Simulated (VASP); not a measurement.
Wanted: the native input for a VASP 6.6.1 run.

```
Task                   : relaxation of cell and atoms
Functional             : PBEsol
Potentials or basis    : VASP PAW PBE potentials, release 64 (Tc_pv)
Cutoff                 : 500 eV
k mesh                 : 5 × 5 × 5
Occupations            : methfessel-paxton, width 0.05 eV
Spin                   : no spin polarisation
Dipole correction      : no
Further INCAR settings : ALGO = Normal; EDIFF = 1e-07; IBRION = 2; EDIFFG = -0.01; NSW = 80; ISIF = 3
```

The structure of Tc lies in POSCAR:

```
Tc
1.0
    3.8362573891      0.0000000000      0.0000000000
    0.0000000000      3.8362573891      0.0000000000
    0.0000000000      0.0000000000      3.8362573891
Tc
4
Direct
    0.0000000000      0.0000000000      0.0000000000
    0.0000000000      0.5000000000      0.5000000000
    0.5000000000      0.0000000000      0.5000000000
    0.5000000000      0.5000000000      0.0000000000
```

This isn't the form of Tc at room conditions, which is hcp.

One way to write it, as run:

INCAR

```
SYSTEM = Tc
PREC = Accurate
ENCUT = 500
EDIFF = 1E-7
ISMEAR = 1
SIGMA = 0.05
LREAL = .False.
LASPH = .True.
NELM = 120
ALGO = Normal
ISIF = 3
LWAVE = .False.
LCHARG = .False.
GGA = PS
IBRION = 2
NSW = 80
EDIFFG = -0.01
GGA_COMPAT = .False.
NELMIN = 4
```

KPOINTS

```
regular mesh
0
Gamma
  5 5 5
  0 0 0
```

Potentials or basis: VASP PAW PBE potentials, release 64 (Tc_pv).

Run with:

```sh
$ cat potpaw_PBE.64/Tc_pv/POTCAR > POTCAR
$ mpirun -np 1 vasp_std > vasp.out
```

It gave:

The relaxed volume is 14.08 Å³/atom and the relaxed cell is a = 3.833 Å, b = 3.833 Å, c = 3.833 Å, α = 90.00°, β = 90.00°, γ = 90.00°. The space group after relaxing (to 0.1 Å) is Fm-3m (No. 225) and the energy gained by relaxing is 0.1 meV/atom. The ionic steps are 3. The pressure after relaxing is 0.0 GPa and the band gap on the k mesh is zero (bands 26 and 27 overlap by 3.77 eV).

Caveat: the PAW data sets were made with another functional, which shifts forces and pressure a little.

Wall time 53 s on 1 thread of Intel Xeon 8481C, on a shared host, peak memory 0.16 GiB.
